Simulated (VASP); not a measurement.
# H (Im-3m) in VASP: further runs

The runs below take H through single point, relaxation of cell and atoms, with PBE.

All numbers are computed with VASP 6.6.1; they aren't measurements. Logs are shortened: lines on timing, memory, paths and dates and some standing lists are left out, and cuts for length are marked.

## 1. The cell of the first run

The structure is cubic, space group Im-3m (No. 229). Conventional cell: a = 1.810 Å, b = 1.810 Å, c = 1.810 Å, α = 90.00°, β = 90.00°, γ = 90.00°. H (site symmetry m-3m) has 14 H at 1.57 to 1.81 Å within 2.1 Å.

## 2. Single point, PBE

INCAR

```
ALGO     = Normal         # electronic algorithm
EDIFF    = 1E-6           # SCF threshold, eV
ENCUT    = 520            # plane-wave cutoff, eV
GGA      = PE             # functional
ISIF     = 2              # what is computed and relaxed
ISMEAR   = -1             # smearing method
LASPH    = T              # aspherical terms in the spheres
LCHARG   = T              # write CHGCAR
LELF     = T              # ELF
LREAL    = F              # projectors in reciprocal space
LVHAR    = T            
LWAVE    = F              # write WAVECAR
NBANDS   = 6              # bands
NELM     = 100            # most SCF steps
PREC     = Accurate       # precision mode
SIGMA    = 0.05           # smearing width, eV
```

KPOINTS

```
k-points
0
Gamma
  20 20 20
```

POSCAR

```
H
1.0
   -0.9051823081      0.9051823081      0.9051823081
    0.9051823081     -0.9051823081      0.9051823081
    0.9051823081      0.9051823081     -0.9051823081
H
1
Direct
    0.0000000000      0.0000000000      0.0000000000
```

Potentials or basis: VASP PAW PBE potentials, release 64 (H).

Started as:

```bash
> cat potpaw_PBE.64/H/POTCAR > POTCAR
> mpirun -np 1 vasp_std > vasp.out
```

OUTCAR:

```text
EDIFF = 1E-6
   ENCUT = 520
   GGA = PE
   ISIF = 2
   ISMEAR = -1
   LASPH = T
   LREAL = F
   NELM = 100
   PREC = Accurate

 ion  position               nearest neighbor table
   1  0.000  0.000  0.000-

  LATTYP: Found a body centered cubic cell.
 ALAT       =     1.8103646162

  Lattice vectors:

 A1 = (  -0.9051823081,   0.9051823081,   0.9051823081)
 A2 = (   0.9051823081,  -0.9051823081,   0.9051823081)
 A3 = (   0.9051823081,   0.9051823081,  -0.9051823081)

Analysis of symmetry for initial positions (statically):
=====================================================================
 Subroutine PRICEL returns:
 Original cell was already a primitive cell.

 Routine SETGRP: Setting up the symmetry group for a
 body centered cubic supercell.

 Subroutine GETGRP returns: Found 48 space group operations
 (whereof 48 operations were pure point group operations)
 out of a pool of 48 trial point group operations.

The static configuration has the point symmetry O_h .

Analysis of symmetry for dynamics (positions and initial velocities):
=====================================================================
 Subroutine PRICEL returns:
 Original cell was already a primitive cell.

 Routine SETGRP: Setting up the symmetry group for a
 body centered cubic supercell.

 Subroutine GETGRP returns: Found 48 space group operations
 (whereof 48 operations were pure point group operations)
 out of a pool of 48 trial point group operations.

The dynamic configuration has the point symmetry O_h .

 Subroutine INISYM returns: Found 48 space group operations
 (whereof 48 operations are pure point group operations),
 and found     1 'primitive' translations

----------------------------------------------------------------------------------------

                                     Primitive cell

  volume of cell :       2.9667

  direct lattice vectors                    reciprocal lattice vectors
    -0.905182308  0.905182308  0.905182308     0.000000000  0.552374914  0.552374914
     0.905182308 -0.905182308  0.905182308     0.552374914  0.000000000  0.552374914
     0.905182308  0.905182308 -0.905182308     0.552374914  0.552374914  0.000000000

  length of vectors
     1.567821748  1.567821748  1.567821748     0.781176096  0.781176096  0.781176096

  position of ions in fractional coordinates (direct lattice)
     0.000000000  0.000000000  0.000000000

  ion indices of the primitive-cell ions
   primitive index   ion index
                 1           1

----------------------------------------------------------------------------------------

 KPOINTS: k-points

Automatic generation of k-mesh.
 Grid dimensions read from file:
 generate k-points for:   20   20   20

 Generating k-lattice:

  Cartesian coordinates                     Fractional coordinates (reciprocal lattice)
     0.000000000  0.027618746  0.027618746     0.050000000  0.000000000  0.000000000
     0.027618746  0.000000000  0.027618746     0.000000000  0.050000000  0.000000000
     0.027618746  0.027618746  0.000000000     0.000000000  0.000000000  0.050000000

  Length of vectors
     0.039058805  0.039058805  0.039058805

  Shift w.r.t. Gamma in fractional coordinates (k-lattice)
     0.000000000  0.000000000  0.000000000

 Subroutine IBZKPT returns following result:
 ===========================================

 Found    256 irreducible k-points:

 Following reciprocal coordinates:
            Coordinates               Weight
  0.000000  0.000000  0.000000      1.000000
  0.050000  0.000000  0.000000     12.000000
  0.100000  0.000000  0.000000     12.000000
  0.150000  0.000000  0.000000     12.000000
  0.200000  0.000000  0.000000     12.000000
  0.250000  0.000000  0.000000     12.000000
[... 16 lines left out ...]
  0.200000  0.100000  0.000000     48.000000
  0.250000  0.100000  0.000000     48.000000
 [... further k-points ...]
   k-points           NKPTS =    256   k-points in BZ     NKDIM =    256   number of bands    NBANDS=      6
   number of dos      NEDOS =    301   number of ions     NIONS =      1
   total plane-waves  NPLWV =   1728
   dimension x,y,z NGX =    12 NGY =   12 NGZ =   12
   dimension x,y,z NGXF=    24 NGYF=   24 NGZF=   24
   ions per type =               1
   NGX,Y,Z   is equivalent  to a cutoff of  12.72, 12.72, 12.72 a.u.
   NGXF,Y,Z  is equivalent  to a cutoff of  25.45, 25.45, 25.45 a.u.
 SYSTEM =  unknown system
   PREC   = accura    normal or accurate (medium, high low for compatibility)
   ISTART =      0    job   : 0-new  1-cont  2-samecut
   ICHARG =      2    charge: 1-file 2-atom 10-const
   ISPIN  =      1    spin polarized calculation?
   LNONCOLLINEAR =      F non collinear calculations
   LSORBIT =      F    spin-orbit coupling
   LASPH  =      T    aspherical Exc in radial PAW
   ENCUT  =  520.0 eV  38.22 Ry    6.18 a.u.   2.92  2.92  2.92*2*pi/ulx,y,z
   NELM   =    100;   NELMIN=  2; NELMDL= -5     # of ELM steps
   EDIFF  = 0.1E-05   stopping-criterion for ELM
   LREAL  =      F    real-space projection
   EDIFFG = 0.1E-04   stopping-criterion for IOM
   NSW    =      0    number of steps for IOM
   IBRION =     -1    ionic relax: 0-MD 1-quasi-New 2-CG
   NFREE  =      0    steps in history (QN), initial steepest desc. (CG)
   ISIF   =      2    stress and relaxation
   ISYM   =      2    0-nonsym 1-usesym 2-fastsym
   POTIM  = 0.5000    time-step for ionic-motion
   TEBEG  =    0.0;   TEEND  =   0.0 temperature during run
   PSTRESS=    0.0 pullay stress
   NELECT =       1.0000    total number of electrons
   NUPDOWN=      -1.0000    fix difference up-down
   EMIN   =  10.00;   EMAX   =-10.00  energy-range for DOS
   EFERMI =   0.00;   METHOD = LEGACY
   ISMEAR =    -1;   SIGMA  =   0.05  broadening in eV -4-tet -1-fermi 0-gaus
   EFERMI_NEDOS =   21; number of points for ismear=-14 and -15
   IALGO  =     38    algorithm
   IMIX   =      4    mixing-type and parameters
     AMIX     =   0.40;   BMIX     =  1.00
     AMIX_MAG =   1.60;   BMIX_MAG =  1.00
  volume/ion in A,a.u.               =       2.97        20.02
  Fermi-wavevector in a.u.,A,eV,Ry     =   1.139337  2.153034 17.661563  1.298088
  Thomas-Fermi vector in A             =   2.276040
   LORBIT       =      0    0 simple, 1 ext, 2 COOP (PROOUT), +10 PAW based schemes
   GGA     = PE    functional components
   LHFCALC =     F    Hartree Fock is set to
   AEXX    =    0.0000 exact exchange contribution
   IVDW    =     0    specifies the selected vdW correction
   LEPSILON=     F    determine dielectric tensor
   LRPA    =     F    only Hartree local field effects (RPA)
 non-spin polarized calculation
  energy-cutoff  :      520.00
  volume of cell :        2.97
 maximum number of plane-waves:        92
   NGX =  5   NGY =  5   NGZ =  5

 number of electron       0.9999999 magnetization

 Free energy of the ion-electron system (eV)
  ---------------------------------------------------
  ext. energy  EPLUGINS =         0.00000000
  ---------------------------------------------------
  free energy    TOTEN  =        -2.13919708 eV

  energy without entropy =       -2.13837835  energy(sigma->0) =       -2.13878772

 E-fermi :   2.8811     XC(G=0): -11.1164

 val. band max:        2.8635173525   @ k =   0.3500   0.1000   0.0500
 cond. band min:       2.9557235139   @ k =  -0.3000   0.4000   0.2000
 fundamental gap:      0.0922061615
 Fermi energy:         2.8811441322

 k-point     1 :       0.0000    0.0000    0.0000
  band No.  band energies     occupation
      1     -13.5247      2.00000
      2      59.2324      0.00000
      3      76.8867      0.00000
      4      76.8867      0.00000
      5      76.8867      0.00000
      6      81.8543      0.00000

 k-point     2 :       0.0500    0.0000    0.0000
  band No.  band energies     occupation
      1     -13.3019      2.00000
      2      57.9136      0.00000
      3      73.6453      0.00000
      4      74.3659      0.00000
      5      75.5760      0.00000
      6      78.4236      0.00000

 k-point     3 :       0.1000    0.0000    0.0000
  band No.  band energies     occupation
      1     -12.6343      2.00000
      2      54.3187      0.00000
      3      67.8351      0.00000
      4      70.7456      0.00000
      5      72.6646      0.00000
      6      74.5809      0.00000

 k-point     4 :       0.1500    0.0000    0.0000
  band No.  band energies     occupation
      1     -11.5235      2.00000
      2      49.1467      0.00000
      3      63.0457      0.00000
      4      67.3967      0.00000
      5      69.5715      0.00000
      6      71.1584      0.00000

 k-point     5 :       0.2000    0.0000    0.0000
  band No.  band energies     occupation
      1      -9.9732      2.00000
      2      43.1618      0.00000
      3      59.3872      0.00000
      4      64.4558      0.00000
      5      66.7493      0.00000
      6      68.1850      0.00000
[... 136 lines left out ...]
 k-point    21 :       0.1000    0.1000    0.0000
  band No.  band energies     occupation
      1     -10.8581      2.00000
      2      47.4549      0.00000
      3      57.3676      0.00000
      4      64.5021      0.00000
      5      69.6554      0.00000
      6      75.7063      0.00000

 k-point    22 :       0.1500    0.1000   -0.0000
  band No.  band energies     occupation
      1      -9.3102      2.00000
      2      42.6020      0.00000
      3      52.5617      0.00000
      4      61.4528      0.00000
      5      68.1196      0.00000
      6      75.8330      0.00000

 k-point    23 :       0.2000    0.1000    0.0000
  band No.  band energies     occupation
      1      -7.3311      2.00000
      2      37.0562      0.00000
      3      49.0440      0.00000
      4      58.9113      0.00000
      5      66.1569      0.00000
      6      76.8870      0.00000

 k-point    24 :       0.2500    0.1000    0.0000
  band No.  band energies     occupation
      1      -4.9358      2.00000
      2      31.3139      0.00000
      3      46.4976      0.00000
      4      56.8425      0.00000
      5      64.3392      0.00000
      6      75.2309      0.00000

 [... further k-points ...]
[... 5 lines left out ...]
  --------------------------------------------------------------------------------------
  -------------------------------------------------------------------------------------
  Total       -0.0093477     -0.0093477     -0.0093477     -0.0000000     -0.0000000     -0.0000000
  in kB       -5.0483373     -5.0483373     -5.0483373     -0.0000000     -0.0000000     -0.0000000
  external PRESSURE =      -5.0483373 kB  Pullay stress =       0.0000000 kB

 VOLUME and BASIS-vectors are now :
 -----------------------------------------------------------------------------
  energy-cutoff  :      520.00
  volume of cell :        2.97
      direct lattice vectors                 reciprocal lattice vectors
    -0.905182308  0.905182308  0.905182308     0.000000000  0.552374914  0.552374914
     0.905182308 -0.905182308  0.905182308     0.552374914  0.000000000  0.552374914
     0.905182308  0.905182308 -0.905182308     0.552374914  0.552374914  0.000000000

 POSITION                                       TOTAL-FORCE (eV/Angst)
 -----------------------------------------------------------------------------------
      0.00000      0.00000      0.00000         0.000000     -0.000000      0.000000
 -----------------------------------------------------------------------------------
    total drift:                               -0.000000      0.000000      0.000000

  FREE ENERGIE OF THE ION-ELECTRON SYSTEM (eV)
  ---------------------------------------------------
  free  energy   TOTEN  =        -2.1391970835 eV

  energy  without entropy=       -2.1383783479  energy(sigma->0) =       -2.13878772
```

Wall time 2.1 s (1 thread of AMD EPYC 9R45 (Zen 5), shared host); peak memory 0.07 GiB.

What came out:

| Property | Result |
| --- | --- |
| Free energy | -2.1392 eV |
| Pressure | -0.5 GPa |

Levels at points of the mesh, in eV from the Fermi level:
```tsv
k point	band 1	band 2
(0.00, 0.00, 0.00)	-16.41	56.35
(0.50, 0.00, 0.00)	2.27	10.58
(0.50, 0.50, 0.50)	15.42	32.17
```

## 3. Single point, PBE (volume scaled by 1.025)

INCAR

```
  PREC = Accurate
  ENCUT = 520
  EDIFF = 1E-6
  ISMEAR = -1
  SIGMA = 0.05
  LREAL = F
  LASPH = T
  NELM = 100
  ALGO = Normal
  ISIF = 2
  LWAVE = F
  LCHARG = F
  GGA = PE
  NBANDS = 6
```

KPOINTS

```
regular mesh
0
Gamma
  20 20 20
```

POSCAR

```
H
1.0
   -0.9126634929      0.9126634929      0.9126634929
    0.9126634929     -0.9126634929      0.9126634929
    0.9126634929      0.9126634929     -0.9126634929
H
1
Direct
    0.0000000000      0.0000000000      0.0000000000
```

Potentials or basis: VASP PAW PBE potentials, release 64 (H).

Started as:

```bash
> cat potpaw_PBE.64/H/POTCAR > POTCAR
> mpirun -np 1 vasp_std > vasp.out
```

Wall time 2 s (1 thread of AMD EPYC 9R45 (Zen 5), shared host); peak memory 0.07 GiB.

It converged, with:

```
Free energy : -2.1386 eV
Pressure    : -3.1 GPa
```

Levels at points of the mesh, in eV from the Fermi level:
```
           k point  band 1  band 2
(0.00, 0.00, 0.00)  -16.11   55.29
(0.50, 0.00, 0.00)    2.21   10.49
(0.50, 0.50, 0.50)   15.06   31.71
```

Caveat: the cell differs from its parent crystal (volume scaled by 1.025).

## 4. Single point, PBE (volume scaled by 1.05)

INCAR

```
SYSTEM = H
  PREC = Accurate
  ENCUT = 520
  EDIFF = 1E-6
  ISMEAR = -1
  SIGMA = 0.05
  LREAL = .False.
  LASPH = .True.
  NELM = 60
  ALGO = Normal
  ISIF = 2
  LWAVE = .False.
  LCHARG = .False.
  GGA = PE
  NBANDS = 6
```

KPOINTS

```
Automatic mesh
0
Gamma
  20 20 20
  0 0 0
```

POSCAR

```
H
1.0
   -0.9200240002      0.9200240002      0.9200240002
    0.9200240002     -0.9200240002      0.9200240002
    0.9200240002      0.9200240002     -0.9200240002
H
1
Direct
    0.0000000000      0.0000000000      0.0000000000
```

Started as:

```bash
> cat potpaw_PBE.64/H/POTCAR > POTCAR
> mpirun -np 1 vasp_std > vasp.out
```

It took 2.1 s on 1 thread of AMD EPYC 9R45 (Zen 5), shared host; peak memory 0.07 GiB.

Results (log left out):

* Free energy: -2.1369 eV
* Pressure: -5.3 GPa

Levels at points of the mesh, in eV from the Fermi level:
```csv
k point,band 1,band 2
"(0.00, 0.00, 0.00)",-15.83,54.28
"(0.50, 0.00, 0.00)",2.14,10.40
"(0.50, 0.50, 0.50)",14.71,31.27
```

Caveat: the cell differs from its parent crystal (volume scaled by 1.05).

## 5. Relaxation of cell and atoms, PBE

This run uses another cell than the first one, of 11.12 Å³/atom, 3.750 times its volume.

INCAR

```
PREC = Accurate ; ENCUT = 500
EDIFF = 1E-7 ; ISMEAR = -1
SIGMA = 0.05 ; LREAL = False
LASPH = True ; NELM = 120
ALGO = Normal ; ISIF = 3
LWAVE = False ; LCHARG = False
GGA = PE ; IBRION = 2
NSW = 100 ; EDIFFG = -0.005
GGA_COMPAT = False ; NELMIN = 4
```

KPOINTS

```
regular mesh
0
Gamma
  20 20 20
```

POSCAR

```
H
1.0
   -1.4062500000      1.4062500000      1.4062500000
    1.4062500000     -1.4062500000      1.4062500000
    1.4062500000      1.4062500000     -1.4062500000
H
1
Direct
    0.0000000000      0.0000000000      0.0000000000
```

Started as:

```bash
> cat potpaw_PBE.64/H/POTCAR > POTCAR
> mpirun -np 1 vasp_std > vasp.out
```

It took 9.2 s on 1 thread of Intel Xeon 6975P-C (Granite Rapids), shared host; peak memory 0.12 GiB.

Results (log left out):

| Property | Result |
| --- | --- |
| Free energy | -2.1414 eV |
| Relaxed volume | 2.97 Å³/atom |
| Relaxed cell | a = 1.568 Å, b = 1.568 Å, c = 1.568 Å, α = 109.47°, β = 109.47°, γ = 109.47° |
| Space group after relaxing (to 0.05 Å) | Im-3m (No. 229) |
| Energy gained by relaxing | 964.0 meV/atom |
| Ionic steps | 6 |
| Pressure after relaxing | -0.1 GPa |

Step by step:
```csv
step,energy change (eV),largest force (eV/Å),pressure (GPa),volume (Å³)
1,0.0000,0.0000,-14.23,11.12
2,-0.1457,0.0000,-16.65,9.61
3,-0.4732,0.0000,-21.89,6.88
4,-0.9628,0.0000,-3.61,3.07
5,-0.9624,0.0000,4.51,2.85
6,-0.9640,0.0000,-0.12,2.97
```

Final structure:
```cif
data_structure
_symmetry_space_group_name_H-M 'P 1'
_symmetry_Int_Tables_number 1
_cell_length_a 1.5681
_cell_length_b 1.5681
_cell_length_c 1.5681
_cell_angle_alpha 109.471
_cell_angle_beta 109.471
_cell_angle_gamma 109.471
_cell_volume 2.97
loop_
_atom_site_label
_atom_site_type_symbol
_atom_site_fract_x
_atom_site_fract_y
_atom_site_fract_z
_atom_site_occupancy
H1 H 0.00000 0.00000 0.00000 1
```

Levels at points of the mesh, in eV from the Fermi level:
| k point | band 1 | band 2 |
| --- | --- | --- |
| (0.00, 0.00, 0.00) | -16.40 | 56.32 |
| (0.50, 0.00, 0.00) | 2.27 | 10.58 |
| (0.50, 0.50, 0.50) | 15.41 | 32.16 |

Caveat: the volume moved by over 15 % at a fixed basis, so the end points are rough.

## 6. Summary

| task | cell | cutoff (eV) | gap on the mesh (eV) | pressure (GPa) |
| --- | --- | --- | --- | --- |
| single point | a = 1.568 Å, angles 109.5°, 1 atom | 520 | none | -0.5 |
| single point | a = 1.581 Å, angles 109.5°, 1 atom | 520 | none | -3.1 |
| single point | a = 1.594 Å, angles 109.5°, 1 atom | 520 | none | -5.3 |
| relaxation of cell and atoms | relaxed from a = 2.436 Å, angles 109.5°, 1 atom | 500 | none | -0.1 |

Alike in all rows: level PBE; potentials or basis VASP PAW PBE potentials, release 64 (H); no spin polarisation; k mesh 20 × 20 × 20; smearing fermi-dirac 0.05 eV.

Caveats: the volume moved by over 15 % at a fixed basis, so the end points are rough (some runs).

Absolute energies hang on the potentials; compare differences alone.
